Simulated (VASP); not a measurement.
Wanted: the native input for a VASP 6.6.1 run.

```
Task                   : single point
Functional             : PBE
Potentials or basis    : VASP PAW PBE potentials, release 64 (Zn)
Cutoff                 : 520 eV
k mesh                 : 18 × 18 × 8
Occupations            : fermi-dirac, width 0.03 eV
Spin                   : no spin polarisation
Dipole correction      : no
Further INCAR settings : ALGO = Normal; EDIFF = 1e-07; NBANDS = 19
```

The structure of Zn lies in POSCAR:

```
Zn
1.0
    2.6998652069      0.0000000000      0.0000000000
   -1.3499326034      2.3381518559      0.0000000000
    0.0000000000      0.0000000000      5.0117956229
Zn
2
Direct
    0.3333333333      0.6666666667      0.2500000000
    0.6666666667      0.3333333333      0.7500000000
```

These files were run (other wordings do the same):

INCAR

```
SYSTEM = Zn
  PREC = Accurate
  ENCUT = 520
  EDIFF = 1E-7
  ISMEAR = -1
  SIGMA = 0.03
  LREAL = .False.
  LASPH = .True.
  NELM = 100
  ALGO = Normal
  ISIF = 2
  LWAVE = .False.
  LCHARG = .False.
  GGA = PE
  NBANDS = 19
```

KPOINTS

```
Automatic mesh
0
Gamma
  18 18 8
  0 0 0
```

Potentials or basis: VASP PAW PBE potentials, release 64 (Zn).

Run with:

```console
$ cat potpaw_PBE.64/Zn/POTCAR > POTCAR
$ mpirun -np 1 vasp_std > vasp.out
```

Results of the run:

```json
{"Pressure": "-2.6 GPa", "Band gap on the k mesh": "zero (bands 12 and 13 overlap by 4.66 eV)"}
```

Wall time 83 s on 1 thread of Intel(R) Xeon(R) Platinum 8259CL CPU @ 2.50GHz (Skylake/Cascade Lake), with other jobs on the host, peak memory 0.21 GiB.
